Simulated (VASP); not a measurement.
# LiTi8O16 (a cell with a defect) in VASP: single point with r2SCAN

Aim: the single point of LiTi8O16 (a cell with a defect) with r2SCAN.

Everything below comes from runs of VASP 6.6.1. Logs are shortened: lines on timing, memory, paths and dates and some standing lists are left out, and cuts for length are marked.

**1. The cell of the first run**

The cell holds a defect, 25 atoms: a = 6.567 Å, b = 6.567 Å, c = 5.927 Å, α = 90.00°, β = 90.00°, γ = 90.00°.

**2. Single point, r2SCAN**

Input file POSCAR:

```
LiTi8O16
1.0
    4.6435389800      4.6435389800      0.0000000000
   -4.6435389800      4.6435389800      0.0000000000
    0.0000000000      0.0000000000      5.9273749100
Ti O Li
8 16 1
Direct
    0.0050234000      0.4891823500     -0.0015803400
    0.4981834500      0.0160577500     -0.0132021900
   -0.0227026000      0.0244524200      0.2407473000
    0.5244015500      0.4768469300      0.2566632700
    0.0057158500      0.4862191600      0.5068840000
    0.4948882800      0.0113695500      0.4954746600
   -0.0040463400     -0.0274478400      0.7403789000
    0.5058249000      0.5291250200      0.7564245100
    0.1926114800      0.4803878600      0.2466770400
    0.6955853900      0.0044320800      0.2498825600
   -0.0069849400      0.1950698200     -0.0118032300
    0.4852816200      0.6977940200      0.0109569600
    0.0178682400      0.8056217600      0.0104682200
    0.5077268700      0.3094932600     -0.0118402300
    0.3093683200      0.0212560900      0.2487026300
    0.8064948300      0.4969576200      0.2461931200
    0.1943065300      0.4975955100      0.7478178100
    0.6986115000     -0.0150487700      0.7515831300
   -0.0052813200      0.1922892500      0.5076304100
    0.4842331300      0.6958147400      0.4853704800
    0.0168427200      0.8040872000      0.4844832400
    0.5089759500      0.3060016400      0.5079949100
    0.3079878100      0.0037711800      0.7481289500
    0.8038323900      0.5165837100      0.7442539200
    0.2512336300      0.7507177000      0.2436238200
```

Input file INCAR.step1:

```
ALGO     = Normal         # electronic algorithm
EDIFF    = 1E-5           # SCF threshold, eV
ENCUT    = 720            # plane-wave cutoff, eV
GGA      = PE             # functional
GGA_COMPAT= False        
ISMEAR   = -1             # smearing method
LASPH    = True           # aspherical terms in the spheres
LCHARG   = False          # write CHGCAR
LREAL    = False          # projectors in reciprocal space
LWAVE    = True           # write WAVECAR
NBANDS   = 116            # bands
NELECT   = 194.0        
NELM     = 120            # most SCF steps
PREC     = Accurate       # precision mode
SIGMA    = 0.01           # smearing width, eV
```

Input file INCAR.step2:

```
ALGO     = Normal         # electronic algorithm
EDIFF    = 1E-6           # SCF threshold, eV
ENCUT    = 720            # plane-wave cutoff, eV
GGA_COMPAT= False        
ISIF     = 2              # what is computed and relaxed
ISMEAR   = -1             # smearing method
ISTART   = 1            
LASPH    = True           # aspherical terms in the spheres
LCHARG   = False          # write CHGCAR
LMIXTAU  = True         
LREAL    = False          # projectors in reciprocal space
LWAVE    = False          # write WAVECAR
METAGGA  = R2SCAN         # meta-GGA
NBANDS   = 116            # bands
NELECT   = 194.0        
NELM     = 120            # most SCF steps
PREC     = Accurate       # precision mode
SIGMA    = 0.01           # smearing width, eV
```

Input file KPOINTS:

```
Automatic mesh
0
Gamma
  1 1 1
  0.25 0.25 0.25
```

Potentials or basis: VASP PAW PBE potentials, release 64 (Ti_sv, O, Li_sv).

The run is started by

```sh
$ cat potpaw_PBE.64/Ti_sv/POTCAR potpaw_PBE.64/O/POTCAR potpaw_PBE.64/Li_sv/POTCAR > POTCAR
$ cp INCAR.step1 INCAR
$ mpirun -np 1 vasp_std > vasp.out
$ cp INCAR.step2 INCAR
$ mpirun -np 1 vasp_std > vasp.out
```

OUTCAR:

```text
EDIFF = 1E-6
   ENCUT = 720
   ISIF = 2
   ISMEAR = -1
   ISTART = 1
   LASPH = True
   LREAL = False
   METAGGA = R2SCAN
   NELECT = 194.0
   NELM = 120
   PREC = Accurate

 ion  position               nearest neighbor table
   1  0.005  0.489  0.998-   9 1.92  11 1.93  17 1.94  16 1.96  24 2.01  13 2.08   5 2.91
   2  0.498  0.016  0.987-  23 1.89  14 1.93  18 1.93  15 1.99  10 2.03  12 2.10   6 2.91
   3  0.977  0.024  0.241-  10 1.86  11 1.87  19 1.93  13 2.00  21 2.06  15 2.18  25 2.54
   4  0.524  0.477  0.257-  16 1.86  22 1.87  14 1.94  20 1.99  12 2.07   9 2.18  25 2.54
   5  0.006  0.486  0.507-  17 1.89  19 1.93  24 1.94   9 1.97  16 2.03  21 2.09   1 2.91
   6  0.495  0.011  0.495-  15 1.90  23 1.94  22 1.94  10 1.96  18 2.03  20 2.07   2 2.91
   7  0.996  0.973  0.740-  21 1.88  13 1.95  18 1.96  19 2.00  23 2.06  11 2.07
   8  0.506  0.529  0.756-  12 1.88  20 1.95  24 1.96  14 1.99  17 2.06  22 2.08
   9  0.193  0.480  0.247-  25 1.82   1 1.92   5 1.97   4 2.18
  10  0.696  0.004  0.250-   3 1.86   6 1.96   2 2.03
  11  0.993  0.195  0.988-   3 1.87   1 1.93   7 2.07
  12  0.485  0.698  0.011-   8 1.88   4 2.07  25 2.09   2 2.10
  13  0.018  0.806  0.010-   7 1.95   3 2.00   1 2.08  25 2.09
  14  0.508  0.309  0.988-   2 1.93   4 1.94   8 1.99
  15  0.309  0.021  0.249-  25 1.82   6 1.90   2 1.99   3 2.18
  16  0.806  0.497  0.246-   4 1.86   1 1.96   5 2.03
  17  0.194  0.498  0.748-   5 1.89   1 1.94   8 2.06
  18  0.699  0.985  0.752-   2 1.93   7 1.96   6 2.03
  19  0.995  0.192  0.508-   3 1.93   5 1.93   7 2.00
  20  0.484  0.696  0.485-   8 1.95   4 1.99   6 2.07  25 2.13
  21  0.017  0.804  0.484-   7 1.88   3 2.06   5 2.09  25 2.13
  22  0.509  0.306  0.508-   4 1.87   6 1.94   8 2.08
  23  0.308  0.004  0.748-   2 1.89   6 1.94   7 2.06
  24  0.804  0.517  0.744-   5 1.94   8 1.96   1 2.01
  25  0.251  0.751  0.244-   9 1.82  15 1.82  12 2.09  13 2.09  20 2.13  21 2.13   4 2.54   3 2.54

  LATTYP: Found a simple tetragonal cell.
 ALAT       =     6.5669558029
 C/A-ratio  =     0.9026061828

  Lattice vectors:

 A1 = (   4.6435389800,   4.6435389800,   0.0000000000)
 A2 = (  -4.6435389800,   4.6435389800,   0.0000000000)
 A3 = (   0.0000000000,   0.0000000000,   5.9273749100)

Analysis of symmetry for initial positions (statically):
=====================================================================
 Subroutine PRICEL returns:
 Original cell was already a primitive cell.

 Routine SETGRP: Setting up the symmetry group for a
 simple tetragonal supercell.

 Subroutine GETGRP returns: Found  1 space group operations
 (whereof  1 operations were pure point group operations)
 out of a pool of 16 trial point group operations.

The static configuration has the point symmetry C_1 .

Analysis of symmetry for dynamics (positions and initial velocities):
=====================================================================
 Subroutine PRICEL returns:
 Original cell was already a primitive cell.

 Routine SETGRP: Setting up the symmetry group for a
 simple tetragonal supercell.

 Subroutine GETGRP returns: Found  1 space group operations
 (whereof  1 operations were pure point group operations)
 out of a pool of 16 trial point group operations.

The dynamic configuration has the point symmetry C_1 .

 Subroutine INISYM returns: Found  1 space group operations
 (whereof  1 operations are pure point group operations),
 and found     1 'primitive' translations

----------------------------------------------------------------------------------------

                                     Primitive cell

  volume of cell :     255.6175

  direct lattice vectors                    reciprocal lattice vectors
     4.643538980  4.643538980  0.000000000     0.107676495  0.107676495  0.000000000
    -4.643538980  4.643538980  0.000000000    -0.107676495  0.107676495  0.000000000
     0.000000000  0.000000000  5.927374910     0.000000000  0.000000000  0.168708748

  length of vectors
     6.566955803  6.566955803  5.927374910     0.152277559  0.152277559  0.168708748

  position of ions in fractional coordinates (direct lattice)
     0.005023400  0.489182350  0.998419660
     0.498183450  0.016057750  0.986797810
     0.977297400  0.024452420  0.240747300
     0.524401550  0.476846930  0.256663270
     0.005715850  0.486219160  0.506884000
     0.494888280  0.011369550  0.495474660
[... 17 lines left out ...]
     0.803832390  0.516583710  0.744253920
     0.251233630  0.750717700  0.243623820

  ion indices of the primitive-cell ions
   primitive index   ion index
                 1           1
                 2           2
                 3           3
                 4           4
                 5           5
                 6           6
[... 17 lines left out ...]
                24          24
                25          25

----------------------------------------------------------------------------------------

 KPOINTS: Automatic mesh

Automatic generation of k-mesh.
 Grid dimensions read from file:
 generate k-points for:    1    1    1

 Generating k-lattice:

  Cartesian coordinates                     Fractional coordinates (reciprocal lattice)
     0.107676495  0.107676495  0.000000000     1.000000000  0.000000000  0.000000000
    -0.107676495  0.107676495  0.000000000     0.000000000  1.000000000  0.000000000
     0.000000000  0.000000000  0.168708748     0.000000000  0.000000000  1.000000000

  Length of vectors
     0.152277559  0.152277559  0.168708748

  Shift w.r.t. Gamma in fractional coordinates (k-lattice)
     0.250000000  0.250000000  0.250000000

 Subroutine IBZKPT returns following result:
 ===========================================

 Found      4 irreducible k-points:

 Following reciprocal coordinates:
            Coordinates               Weight
  0.250000  0.250000  0.250000      2.000000
 -0.250000  0.250000  0.250000      2.000000
 -0.250000 -0.250000  0.250000      2.000000
  0.250000 -0.250000  0.250000      2.000000
   k-points           NKPTS =      4   k-points in BZ     NKDIM =      4   number of bands    NBANDS=    116
   number of dos      NEDOS =    301   number of ions     NIONS =     25
   total plane-waves  NPLWV = 194400
   dimension x,y,z NGX =    60 NGY =   60 NGZ =   54
   dimension x,y,z NGXF=   120 NGYF=  120 NGZF=  108
   ions per type =               8  16   1
   NGX,Y,Z   is equivalent  to a cutoff of  15.19, 15.19, 15.15 a.u.
   NGXF,Y,Z  is equivalent  to a cutoff of  30.38, 30.38, 30.29 a.u.
 SYSTEM =  unknown system
   PREC   = accura    normal or accurate (medium, high low for compatibility)
   ISTART =      1    job   : 0-new  1-cont  2-samecut
   ICHARG =      0    charge: 1-file 2-atom 10-const
   ISPIN  =      1    spin polarized calculation?
   LNONCOLLINEAR =      F non collinear calculations
   LSORBIT =      F    spin-orbit coupling
   LASPH  =      T    aspherical Exc in radial PAW
   ENCUT  =  720.0 eV  52.92 Ry    7.27 a.u.  14.37 14.37 12.97*2*pi/ulx,y,z
   NELM   =    120;   NELMIN=  2; NELMDL=  0     # of ELM steps
   EDIFF  = 0.1E-05   stopping-criterion for ELM
   LREAL  =      F    real-space projection
   EDIFFG = 0.1E-04   stopping-criterion for IOM
   NSW    =      0    number of steps for IOM
   IBRION =     -1    ionic relax: 0-MD 1-quasi-New 2-CG
   NFREE  =      0    steps in history (QN), initial steepest desc. (CG)
   ISIF   =      2    stress and relaxation
   ISYM   =      2    0-nonsym 1-usesym 2-fastsym
   POTIM  = 0.5000    time-step for ionic-motion
   TEBEG  =    0.0;   TEEND  =   0.0 temperature during run
   PSTRESS=    0.0 pullay stress
   NELECT =     194.0000    total number of electrons
   NUPDOWN=      -1.0000    fix difference up-down
   EMIN   =  10.00;   EMAX   =-10.00  energy-range for DOS
   EFERMI =   0.00;   METHOD = LEGACY
   ISMEAR =    -1;   SIGMA  =   0.01  broadening in eV -4-tet -1-fermi 0-gaus
   EFERMI_NEDOS =   21; number of points for ismear=-14 and -15
   IALGO  =     38    algorithm
   IMIX   =      4    mixing-type and parameters
     AMIX     =   0.40;   BMIX     =  1.00
     AMIX_MAG =   1.60;   BMIX_MAG =  1.00
  volume/ion in A,a.u.               =      10.22        69.00
  Fermi-wavevector in a.u.,A,eV,Ry     =   1.493294  2.821916 30.339983  2.229926
  Thomas-Fermi vector in A             =   2.605713
   LORBIT       =      0    0 simple, 1 ext, 2 COOP (PROOUT), +10 PAW based schemes
   METAGGA = R2SCAN    functional components
   LHFCALC =     F    Hartree Fock is set to
   AEXX    =    0.0000 exact exchange contribution
   IVDW    =     0    specifies the selected vdW correction
   LEPSILON=     F    determine dielectric tensor
   LRPA    =     F    only Hartree local field effects (RPA)
 non-spin polarized calculation
  energy-cutoff  :      720.00
  volume of cell :      255.62
 maximum number of plane-waves:     11215
 NGX is ok and might be reduce to    60

 number of electron     194.0000003 magnetization

 Free energy of the ion-electron system (eV)
  ---------------------------------------------------
  ext. energy  EPLUGINS =         0.00000000
  ---------------------------------------------------
  free energy    TOTEN  =      -289.99221129 eV

  energy without entropy =     -289.99221129  energy(sigma->0) =     -289.99221129

 E-fermi :   4.4593     XC(G=0): -12.0845

 val. band max:        4.1247882903   @ k =  -0.2500   0.2500   0.2500
 cond. band min:       7.0181167906   @ k =   0.2500  -0.2500   0.2500
 fundamental gap:      2.8933285003
 Fermi energy:         4.4592724097

 k-point     1 :       0.2500    0.2500    0.2500
  band No.  band energies     occupation
      1     -54.6415      2.00000
      2     -54.6378      2.00000
      3     -54.6294      2.00000
      4     -54.6259      2.00000
      5     -54.6001      2.00000
      6     -54.5955      2.00000
[... 101 lines left out ...]
    108       7.7521      0.00000
    109       7.8887      0.00000

 k-point     2 :      -0.2500    0.2500    0.2500
  band No.  band energies     occupation
      1     -54.6415      2.00000
      2     -54.6377      2.00000
      3     -54.6294      2.00000
      4     -54.6259      2.00000
      5     -54.6001      2.00000
      6     -54.5955      2.00000
[... 101 lines left out ...]
    108       7.8522      0.00000
    109       7.9250      0.00000

 k-point     3 :      -0.2500   -0.2500    0.2500
  band No.  band energies     occupation
      1     -54.6414      2.00000
      2     -54.6377      2.00000
      3     -54.6295      2.00000
      4     -54.6260      2.00000
      5     -54.6000      2.00000
      6     -54.5955      2.00000
[... 101 lines left out ...]
    108       7.7971      0.00000
    109       7.9238      0.00000

 k-point     4 :       0.2500   -0.2500    0.2500
  band No.  band energies     occupation
      1     -54.6415      2.00000
      2     -54.6377      2.00000
      3     -54.6294      2.00000
      4     -54.6260      2.00000
      5     -54.6000      2.00000
      6     -54.5955      2.00000
[... 101 lines left out ...]
    108       7.8253      0.00000
    109       7.8785      0.00000
 [bands above 109 left out]

------------------------ aborting loop because EDIFF is reached ----------------------------------------

  FORCE on cell =-STRESS in cart. coord.  units (eV):
  Direction    XX          YY          ZZ          XY          YZ          ZX
  --------------------------------------------------------------------------------------
  -------------------------------------------------------------------------------------
  Total      -13.4964661     -9.4878704    -13.4861350      0.1681227      0.0564754      0.0803464
  in kB      -84.5940982    -59.4687407    -84.5293443      1.0537713      0.3539804      0.5036007
  external PRESSURE =     -76.1973944 kB  Pullay stress =       0.0000000 kB

 VOLUME and BASIS-vectors are now :
 -----------------------------------------------------------------------------
  energy-cutoff  :      720.00
  volume of cell :      255.62
      direct lattice vectors                 reciprocal lattice vectors
     4.643538980  4.643538980  0.000000000     0.107676495  0.107676495  0.000000000
    -4.643538980  4.643538980  0.000000000    -0.107676495  0.107676495  0.000000000
     0.000000000  0.000000000  5.927374910     0.000000000  0.000000000  0.168708748

 POSITION                                       TOTAL-FORCE (eV/Angst)
 -----------------------------------------------------------------------------------
     -2.24821      2.29486      5.91801        -0.080334     -0.011840     -0.114155
      2.23877      2.38790      5.84912         0.089759     -0.007714      0.193940
      4.42457      4.65166      1.42700         0.186286      0.085336      0.179653
      0.22082      4.64934      1.52134        -0.158742     -0.084949     -0.189110
     -2.23124      2.28432      3.00449        -0.101460     -0.000393     -0.139029
      2.24524      2.35083      2.93686         0.082470      0.021609      0.108950
[... 17 lines left out ...]
      1.33385      6.13140      4.41147         0.064577      0.061077      0.195840
     -2.31937      4.65260      1.44405        -0.008796      0.016832      0.003087
 -----------------------------------------------------------------------------------
    total drift:                                0.005280      0.016270      0.006758

  FREE ENERGIE OF THE ION-ELECTRON SYSTEM (eV)
  ---------------------------------------------------
  free  energy   TOTEN  =      -289.9922112881 eV

  energy  without entropy=     -289.9922112881  energy(sigma->0) =     -289.99221129
```

Run time: 19 min. Hardware: 1 thread of Intel Xeon (Emerald Rapids), shared host; peak memory 0.57 GiB.

What came out:

| Property | Result |
| --- | --- |
| Free energy | -289.9922 eV |
| Largest force | 0.273 eV/Å |

Forces on the atoms (eV/Å):
```
Ti  -0.080 -0.012 -0.114
Ti   0.090 -0.008  0.194
Ti   0.186  0.085  0.180
Ti  -0.159 -0.085 -0.189
Ti  -0.101  0.000 -0.139
Ti   0.082  0.022  0.109
Ti   0.009  0.174  0.174
Ti   0.025 -0.175 -0.192
O    0.018  0.051  0.071
O   -0.115 -0.092 -0.145
O   -0.016 -0.024 -0.080
O   -0.064  0.023  0.070
O   -0.002 -0.028 -0.005
O    0.017  0.076  0.105
O   -0.006 -0.043 -0.077
O    0.094  0.073  0.134
O    0.002  0.055  0.075
O   -0.067 -0.067 -0.210
O   -0.019 -0.074 -0.084
O    0.010  0.024 -0.011
O    0.056 -0.024 -0.037
O    0.000  0.032  0.055
O   -0.015 -0.060 -0.082
O    0.065  0.061  0.196
Li  -0.009  0.017  0.003
```

Levels at points of the mesh, in eV from the Fermi level:
| k point | band 94 | band 95 | band 96 | band 97 | band 98 | band 99 | band 100 | band 101 |
| --- | --- | --- | --- | --- | --- | --- | --- | --- |
| (0.25, 0.25, 0.25) | -1.01 | -0.97 | -0.92 | -0.42 | 2.57 | 2.74 | 2.79 | 2.81 |

Caveat: the cell carries a net charge on a neutralising background, which shifts energy and pressure; the cell is charged against a uniform background, so pressure and absolute levels hang on convention; the PAW data sets were made with another functional, which shifts forces and pressure a little.
